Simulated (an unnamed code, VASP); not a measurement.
# One calculation of Hf, two programs

Contents of INCAR:

```
  ALGO = Normal
  EDIFF = 1E-7
  ENCUT = 520
  GGA = PS
  ISIF = 2
  ISMEAR = -1
  LASPH = T
  LCHARG = T
  LELF = T
  LREAL = F
  LVHAR = T
  LWAVE = F
  NBANDS = 17
  NELM = 60
  PREC = Accurate
  SIGMA = 0.05
```

The input KPOINTS:

```
k-points
0
Gamma
  13 13 7
```

File POSCAR:

```
Hf
1.0
    3.1966985242     -0.0319669852     -0.0319669852
   -1.6260334834      2.7844056228     -0.0117007287
   -0.0505780000     -0.0505780000      5.0578000000
Hf
2
Direct
    0.3333333333      0.6666666667      0.2500000000
    0.6666666667      0.3333333333      0.7500000000
```

Input for the unnamed code:

```yaml
crystal:
  lattice:
    - [3.1966985242, -0.0319669852, -0.0319669852]
    - [-1.6260334834, 2.7844056228, -0.0117007287]
    - [-0.050578, -0.050578, 5.0578]
  atoms:
    - { symbol: Hf, position: [0.3333333333, 0.6666666667, 0.25] }
    - { symbol: Hf, position: [0.6666666667, 0.3333333333, 0.75] }
kpoints:
  mp_grid: { grid: [13, 13, 7] }
  band_path:
    path:
      - [0.0, 0.0, 0.0]
      - [0.0, 0.0, 0.5]
      - [-0.5, 0.5, 0.0]
      - [0.0, 0.0, 0.0]
      - [0.0, -0.5, 0.0]
      - [-0.5, 0.0, 0.5]
      - [0.0, 0.0, 0.0]
      - [-0.5, 0.0, 0.0]
      - [0.0, -0.5, 0.5]
    npoints: 5
scf:
  occupations: { method: fermi_dirac, width: 0.05 }
hamiltonian:
  xc: pbesol
  pseudopotentials: { kind: all_electron, lapw: { basis_error: 0.0005 } }
output:
  forces: true
  stress: true
  eigenvalues: true
```

Change from the starting cell: equal xy, yz and zx shear strains of -2 %.

Alike in both runs: task single point; functional PBEsol; k mesh 13 × 13 × 7; occupations fermi-dirac, width 0.05 eV; no spin polarisation.

|  | VASP | unnamed code |
| --- | --- | --- |
| version | VASP 6.6.1 | unnamed code |
| potentials or method | VASP PAW PBE potentials, release 64 (Hf_pv), cutoff 520 eV | all-electron LAPW, scalar-relativistic |

```csv
,VASP,unnamed code,unnamed code less VASP
pressure (GPa),-4.1,-3.7,+0.41
"traceless stress, the component that is largest in VASP (GPa)",1.36,1.37,+0.002
rms of the force components (eV/Å),0.031,0.031,+0.0003
```

VASP's potentials were made for PBE, not for PBEsol. Atom by atom the forces differ by 0.000 eV/Å (rms over components). The unnamed code ran all-electron here, and VASP with PAW potentials.

Spin-orbit coupling is off throughout.

Time and hardware:

|  | unnamed code | VASP |
| --- | --- | --- |
| wall time | 189 s | not given |
| run on | 1 thread | 1 core |
| processor | Intel Xeon Platinum 8488C (Sapphire Rapids) | Intel Xeon 6975P-C |
| launch command | `dft run input.yaml --threads 1 --pin off --max-ram 3072MiB --backend cpu --events-out ev --progress --plain --runs-dir out` | `mpirun -np 1 vasp_std > vasp.out` |

Each run was timed once on a host shared with other jobs, which can slow it. A time includes anything else that the run computed. The unnamed code was a development build.
